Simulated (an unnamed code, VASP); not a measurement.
Ta in VASP and in the unnamed code

The input INCAR:

```
SYSTEM = Ta
ALGO = Fast ; EDIFF = 1E-6
EDIFFG = -0.001 ; ENCUT = 600
IBRION = 2 ; ISIF = 3
ISMEAR = -1 ; LASPH = .True.
LCHARG = .False. ; LREAL = .False.
LWAVE = .False. ; NELM = 60
NSW = 80 ; PREC = Accurate
SIGMA = 0.15
```

File KPOINTS:

```
k-points
0
Gamma
  16 16 16
  0 0 0
```

Contents of POSCAR:

```
Ta
1.0
   -1.6263540845      1.6263540845      1.6263540845
    1.6263540845     -1.6263540845      1.6263540845
    1.6263540845      1.6263540845     -1.6263540845
Ta
1
Direct
    0.0000000000      0.0000000000      0.0000000000
```

Input for the unnamed code:

```yaml
crystal:
  lattice:
    - [-1.6263540842, 1.6263540842, 1.6263540842]
    - [1.6263540842, -1.6263540842, 1.6263540842]
    - [1.6263540842, 1.6263540842, -1.6263540842]
  atoms:
    - { symbol: Ta, position: [0.0, 0.0, 0.0] }
basis:
  ecutwfc: 420
kpoints:
  mp_grid: { grid: [16, 16, 16] }
hamiltonian:
  xc: lda
  pseudopotentials: { kind: paw, paw: { folder: soft_1 } }
scf:
  occupations: { method: fermi_dirac, width: 0.15 }
output:
  forces: true
  stress: true
  eigenvalues: true
relax:
  adjacent_minimum: "off"
  f_tol: 0.001
  max_steps: 60
  cell: { stress_tol: 0.01 }
```

Alike in both runs: task relaxation of cell and atoms; functional LDA; k mesh 16 × 16 × 16; occupations fermi-dirac, width 0.15 eV; no spin polarisation.

|  | VASP | unnamed code |
| --- | --- | --- |
| version | VASP 6.6.1 | unnamed code |
| potentials or method | VASP PAW LDA potentials, release 64 (Ta_pv), cutoff 600 eV | scalar-relativistic, plane waves, PAW |
| valence electrons in the cell | 11 | 13 |

The unnamed code gave:

| Quantity | Value |
| --- | --- |
| gap on the k mesh at the Fermi level, each at its own relaxed structure (eV) | none |
| relaxed volume (Å³/atom) | 17.25 |
| relaxed cell length with the largest relative difference (Å) | 2.819 |

Task: Estimate VASP's values.

Result: gap on the k mesh at the Fermi level, each at its own relaxed structure (eV): none; relaxed volume (Å³/atom): 17.32; relaxed cell length with the largest relative difference (Å): 2.823.

LDA's correlation is that of Perdew and Zunger in VASP and of Perdew and Wang (1992) in the unnamed code. A gap of «none» marks a metal or a gap that the smearing closes. VASP's potentials hold 11 valence electrons a cell and the unnamed code's 13, so a difference there can come from the potentials and not from the codes.

Spin-orbit coupling is off throughout.

Time and hardware:

- unnamed code: 1.2 s of wall time on 4 threads of an Intel Xeon 6975P-C (Granite Rapids), started by `dft run input.yaml --threads 4 --pin off --max-ram 10240MiB --backend cpu --events-out ev --progress --plain --runs-dir out`.

Each time is that of a single run on a shared host, so it is rough. The unnamed code's time covers its whole relaxation, of 4 steps. The unnamed code was a development build. These times show the scale of the cost.
